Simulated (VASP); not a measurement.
# Mo2S (P1) in VASP: single point with PBE

Aim: the single point of Mo2S with PBE.

All numbers are computed with VASP 6.6.1; they aren't measurements. Logs are shortened: lines on timing, memory, paths and dates and some standing lists are left out, and cuts for length are marked.

## (1) The cell of the first run

The typed cell holds 6 atoms: a = 5.152 Å, b = 5.122 Å, c = 5.056 Å, α = 60.62°, β = 59.98°, γ = 60.08°.

## (2) Single point, PBE

INCAR reads:

```
SYSTEM = Mo2S
ALGO = Normal
EDIFF = 1E-6
ENCUT = 500
GGA = PE
GGA_COMPAT = .FALSE.
ISIF = 2
ISMEAR = 1
LASPH = .TRUE.
LCHARG = .FALSE.
LREAL = .FALSE.
LWAVE = .FALSE.
NBANDS = 43
NELM = 120
PREC = Accurate
SIGMA = 0.1168
```

KPOINTS reads:

```
Automatic mesh
0
Gamma
  4 4 4
  0.5 0.5 0.5
```

POSCAR reads:

```
Mo2S
1.0
   -0.0242050000      3.6338560000      3.6520480000
    3.5897710000     -0.0252710000      3.6531140000
    3.5523410000      3.5974920000      0.0121590000
Mo S
4 2
Direct
    0.6312360000      0.6270600000      0.6280390000
    0.1368350000      0.6289040000      0.6209970000
    0.6185710000      0.6286870000      0.1309580000
    0.6286670000      0.1276850000      0.6271340000
    0.9807080000      0.0157960000      0.0014580000
    0.2500840000      0.2509410000      0.2363930000
```

Potentials or basis: VASP PAW PBE potentials, release 64 (Mo_sv, S).

Command:

```
> cat potpaw_PBE.64/Mo_sv/POTCAR potpaw_PBE.64/S/POTCAR > POTCAR
> mpirun -np 1 vasp_std > vasp.out
```

OUTCAR:

```text
SYSTEM = Mo2S
   EDIFF = 1E-6
   ENCUT = 500
   GGA = PE
   ISIF = 2
   ISMEAR = 1
   LASPH = .TRUE.
   LREAL = .FALSE.
   NELM = 120
   PREC = Accurate

 ion  position               nearest neighbor table
   1  0.631  0.627  0.628-   3 2.51   3 2.54   4 2.56   2 2.56   4 2.57   2 2.59   5 2.93   5 2.99
                             6 2.99   6 3.02   6 3.07   5 3.08
   2  0.137  0.629  0.621-   3 2.48   4 2.55   1 2.56   4 2.59   1 2.59   3 2.62   6 2.92   5 2.98
                             6 2.99   5 3.04   5 3.04   6 3.05
   3  0.619  0.629  0.131-   2 2.48   1 2.51   1 2.54   4 2.56   4 2.58   2 2.62   6 2.94   5 2.95
                             5 3.01   6 3.01   6 3.04   5 3.09
   4  0.629  0.128  0.627-   2 2.55   1 2.56   3 2.56   1 2.57   3 2.58   2 2.59   6 2.89   5 2.92
                             5 2.94   6 3.00   6 3.08   5 3.09
   5  0.981  0.016  0.001-   4 2.92   1 2.93   4 2.94   3 2.95   2 2.98   1 2.99   3 3.01   2 3.04
                             2 3.04   1 3.08   3 3.09   4 3.09
   6  0.250  0.251  0.236-   4 2.89   2 2.92   3 2.94   2 2.99   1 2.99   4 3.00   3 3.01   1 3.02
                             3 3.04   2 3.05   1 3.07   4 3.08

  LATTYP: Found a triclinic cell.
 ALAT       =     5.1519850451
 B/A-ratio  =     0.9982481733
 C/A-ratio  =     0.9813325897
 COS(alpha) =     0.0125218885
 COS(beta)  =     0.5002863174
 COS(gamma) =     0.5049855047

  Lattice vectors:

 A1 = (   0.0242050000,  -3.6338560000,  -3.6520480000)
 A2 = (   3.6139760000,  -3.6591270000,   0.0010660000)
 A3 = (  -3.5523410000,  -3.5974920000,  -0.0121590000)

Analysis of symmetry for initial positions (statically):
=====================================================================
 Subroutine PRICEL returns:
 Original cell was already a primitive cell.

 Routine SETGRP: Setting up the symmetry group for a
 triclinic supercell.

 Subroutine GETGRP returns: Found  1 space group operations
 (whereof  1 operations were pure point group operations)
 out of a pool of  2 trial point group operations.

The static configuration has the point symmetry C_1 .

Analysis of symmetry for dynamics (positions and initial velocities):
=====================================================================
 Subroutine PRICEL returns:
 Original cell was already a primitive cell.

 Routine SETGRP: Setting up the symmetry group for a
 triclinic supercell.

 Subroutine GETGRP returns: Found  1 space group operations
 (whereof  1 operations were pure point group operations)
 out of a pool of  2 trial point group operations.

The dynamic configuration has the point symmetry C_1 .

 Subroutine INISYM returns: Found  1 space group operations
 (whereof  1 operations are pure point group operations),
 and found     1 'primitive' translations

----------------------------------------------------------------------------------------

                                     Primitive cell

  volume of cell :      94.8075

  direct lattice vectors                    reciprocal lattice vectors
    -0.024205000  3.633856000  3.652048000    -0.138621530  0.136418148  0.137161603
     3.589771000 -0.025271000  3.653114000     0.138111800 -0.136841697  0.137075421
     3.552341000  3.597492000  0.012159000     0.140992920  0.139213087 -0.137585151

  length of vectors
     5.151985045  5.121751297  5.055810826     0.237989801  0.237886928  0.241223882

  position of ions in fractional coordinates (direct lattice)
     0.631236000  0.627060000  0.628039000
     0.136835000  0.628904000  0.620997000
     0.618571000  0.628687000  0.130958000
     0.628667000  0.127685000  0.627134000
     0.980708000  0.015796000  0.001458000
     0.250084000  0.250941000  0.236393000

  ion indices of the primitive-cell ions
   primitive index   ion index
                 1           1
                 2           2
                 3           3
                 4           4
                 5           5
                 6           6

----------------------------------------------------------------------------------------

 KPOINTS: Automatic mesh

Automatic generation of k-mesh.
 Grid dimensions read from file:
 generate k-points for:    4    4    4

 Generating k-lattice:

  Cartesian coordinates                     Fractional coordinates (reciprocal lattice)
    -0.034655383  0.034104537  0.034290401     0.250000000 -0.000000000  0.000000000
     0.034527950 -0.034210424  0.034268855    -0.000000000  0.250000000 -0.000000000
     0.035248230  0.034803272 -0.034396288     0.000000000  0.000000000  0.250000000

  Length of vectors
     0.059497450  0.059471732  0.060305970

  Shift w.r.t. Gamma in fractional coordinates (k-lattice)
     0.500000000  0.500000000  0.500000000

 Subroutine IBZKPT returns following result:
 ===========================================

 Found     32 irreducible k-points:

 Following reciprocal coordinates:
            Coordinates               Weight
  0.125000  0.125000  0.125000      2.000000
  0.375000  0.125000  0.125000      2.000000
 -0.375000  0.125000  0.125000      2.000000
 -0.125000  0.125000  0.125000      2.000000
  0.125000  0.375000  0.125000      2.000000
  0.375000  0.375000  0.125000      2.000000
[... 16 lines left out ...]
 -0.375000  0.375000  0.375000      2.000000
 -0.125000  0.375000  0.375000      2.000000
 [... further k-points ...]
   k-points           NKPTS =     32   k-points in BZ     NKDIM =     32   number of bands    NBANDS=     43
   number of dos      NEDOS =    301   number of ions     NIONS =      6
   total plane-waves  NPLWV =  64000
   dimension x,y,z NGX =    40 NGY =   40 NGZ =   40
   dimension x,y,z NGXF=    80 NGYF=   80 NGZF=   80
   ions per type =               4   2
   NGX,Y,Z   is equivalent  to a cutoff of  12.91, 12.98, 13.15 a.u.
   NGXF,Y,Z  is equivalent  to a cutoff of  25.81, 25.97, 26.31 a.u.
 SYSTEM =  Mo2S
   PREC   = accura    normal or accurate (medium, high low for compatibility)
   ISTART =      0    job   : 0-new  1-cont  2-samecut
   ICHARG =      2    charge: 1-file 2-atom 10-const
   ISPIN  =      1    spin polarized calculation?
   LNONCOLLINEAR =      F non collinear calculations
   LSORBIT =      F    spin-orbit coupling
   LASPH  =      T    aspherical Exc in radial PAW
   ENCUT  =  500.0 eV  36.75 Ry    6.06 a.u.   9.39  9.34  9.22*2*pi/ulx,y,z
   NELM   =    120;   NELMIN=  2; NELMDL= -5     # of ELM steps
   EDIFF  = 0.1E-05   stopping-criterion for ELM
   LREAL  =      F    real-space projection
   EDIFFG = 0.1E-04   stopping-criterion for IOM
   NSW    =      0    number of steps for IOM
   IBRION =     -1    ionic relax: 0-MD 1-quasi-New 2-CG
   NFREE  =      0    steps in history (QN), initial steepest desc. (CG)
   ISIF   =      2    stress and relaxation
   ISYM   =      2    0-nonsym 1-usesym 2-fastsym
   POTIM  = 0.5000    time-step for ionic-motion
   TEBEG  =    0.0;   TEEND  =   0.0 temperature during run
   PSTRESS=    0.0 pullay stress
   NELECT =      68.0000    total number of electrons
   NUPDOWN=      -1.0000    fix difference up-down
   EMIN   =  10.00;   EMAX   =-10.00  energy-range for DOS
   EFERMI =   0.00;   METHOD = LEGACY
   ISMEAR =     1;   SIGMA  =   0.12  broadening in eV -4-tet -1-fermi 0-gaus
   EFERMI_NEDOS =   21; number of points for ismear=-14 and -15
   IALGO  =     38    algorithm
   IMIX   =      4    mixing-type and parameters
     AMIX     =   0.40;   BMIX     =  1.00
     AMIX_MAG =   1.60;   BMIX_MAG =  1.00
  volume/ion in A,a.u.               =      15.80       106.63
  Fermi-wavevector in a.u.,A,eV,Ry     =   1.465425  2.769252 29.218113  2.147471
  Thomas-Fermi vector in A             =   2.581284
   LORBIT       =      0    0 simple, 1 ext, 2 COOP (PROOUT), +10 PAW based schemes
   GGA     = PE    functional components
   LHFCALC =     F    Hartree Fock is set to
   AEXX    =    0.0000 exact exchange contribution
   IVDW    =     0    specifies the selected vdW correction
   LEPSILON=     F    determine dielectric tensor
   LRPA    =     F    only Hartree local field effects (RPA)
 non-spin polarized calculation
 Methfessel and Paxton  Order N= 1 SIGMA  =   0.12
  energy-cutoff  :      500.00
  volume of cell :       94.81
 maximum number of plane-waves:      2425
 NGX is ok and might be reduce to    40

 number of electron      68.0000002 magnetization

 Free energy of the ion-electron system (eV)
  ---------------------------------------------------
  ext. energy  EPLUGINS =         0.00000000
  ---------------------------------------------------
  free energy    TOTEN  =       -46.43091025 eV

  energy without entropy =      -46.43762751  energy(sigma->0) =      -46.43314934

 E-fermi :  11.3723     XC(G=0): -12.4940

 val. band max:       11.3623488418   @ k =   0.3750  -0.3750   0.1250
 cond. band min:      11.3762917601   @ k =  -0.3750  -0.1250   0.3750
 fundamental gap:      0.0139429184
 Fermi energy:        11.3723216787

 k-point     1 :       0.1250    0.1250    0.1250
  band No.  band energies     occupation
      1     -49.9882      2.00000
      2     -49.5680      2.00000
      3     -49.5415      2.00000
      4     -49.4919      2.00000
      5     -25.5383      2.00000
      6     -24.5277      2.00000
[... 35 lines left out ...]
     42      13.3334     -0.00000
     43      15.1529      0.00000

 k-point     2 :       0.3750    0.1250    0.1250
  band No.  band energies     occupation
      1     -49.9377      2.00000
      2     -49.5973      2.00000
      3     -49.5502      2.00000
      4     -49.5092      2.00000
      5     -25.3050      2.00000
      6     -24.4585      2.00000
[... 35 lines left out ...]
     42      13.6013     -0.00000
     43      14.0768      0.00000

 k-point     3 :      -0.3750    0.1250    0.1250
  band No.  band energies     occupation
      1     -49.9001      2.00000
      2     -49.6219      2.00000
      3     -49.5553      2.00000
      4     -49.5202      2.00000
      5     -25.1572      2.00000
      6     -24.4108      2.00000
[... 919 lines left out ...]
      6     -24.3760      2.00000
[... 35 lines left out ...]
     42      13.6180     -0.00000
     43      13.9112      0.00000

 k-point    24 :      -0.1250    0.3750    0.3750
  band No.  band energies     occupation
      1     -49.8254      2.00000
      2     -49.7099      2.00000
      3     -49.5539      2.00000
      4     -49.5112      2.00000
      5     -24.8210      2.00000
      6     -24.5436      2.00000
[... 35 lines left out ...]
     42      13.3557     -0.00000
     43      13.5547     -0.00000

 [... further k-points ...]
[... 5 lines left out ...]
  --------------------------------------------------------------------------------------
  -------------------------------------------------------------------------------------
  Total        5.6326647      5.5660708      5.8381657     -0.0361622      0.2055646     -0.7912661
  in kB       95.1879458     94.0625567     98.6607630     -0.6111142      3.4738929    -13.3718223
  external PRESSURE =      95.9704218 kB  Pullay stress =       0.0000000 kB

 VOLUME and BASIS-vectors are now :
 -----------------------------------------------------------------------------
  energy-cutoff  :      500.00
  volume of cell :       94.81
      direct lattice vectors                 reciprocal lattice vectors
    -0.024205000  3.633856000  3.652048000    -0.138621530  0.136418148  0.137161603
     3.589771000 -0.025271000  3.653114000     0.138111800 -0.136841697  0.137075421
     3.552341000  3.597492000  0.012159000     0.140992920  0.139213087 -0.137585151

 POSITION                                       TOTAL-FORCE (eV/Angst)
 -----------------------------------------------------------------------------------
      4.46673      4.53734      4.60366        -0.201840      0.161645      0.207474
      4.46030      2.71538      2.80474         0.590385      0.041971     -0.410277
      2.70708      2.70303      4.55731        -0.317293      0.144543      0.421054
      2.67094      4.53737      2.77000        -0.016294      0.194981     -0.013921
      0.03815      3.56860      3.63932        -0.132477     -0.313276     -0.230695
      1.73452      1.75285      1.83291         0.077520     -0.229864      0.026365
 -----------------------------------------------------------------------------------
    total drift:                                0.000061     -0.000174     -0.000029

  FREE ENERGIE OF THE ION-ELECTRON SYSTEM (eV)
  ---------------------------------------------------
  free  energy   TOTEN  =       -46.4309102549 eV

  energy  without entropy=      -46.4376275109  energy(sigma->0) =      -46.43314934
```

Wall time 2.9 min (1 thread of Intel Xeon 8481C, shared host); peak memory 0.29 GiB.

What came out:

- Free energy: -46.4309 eV
- Pressure: 9.6 GPa
- Largest force: 0.720 eV/Å
- Band gap on the k mesh: zero (bands 34 and 35 overlap by 1.36 eV)

Forces on the atoms (eV/Å):
```
Mo  -0.202  0.162  0.207
Mo   0.590  0.042 -0.410
Mo  -0.317  0.145  0.421
Mo  -0.016  0.195 -0.014
S   -0.132 -0.313 -0.231
S    0.078 -0.230  0.026
```

Caveat: the k points lie up to 0.38 Å⁻¹ apart, too coarse for converged energies and pressures of a metal.
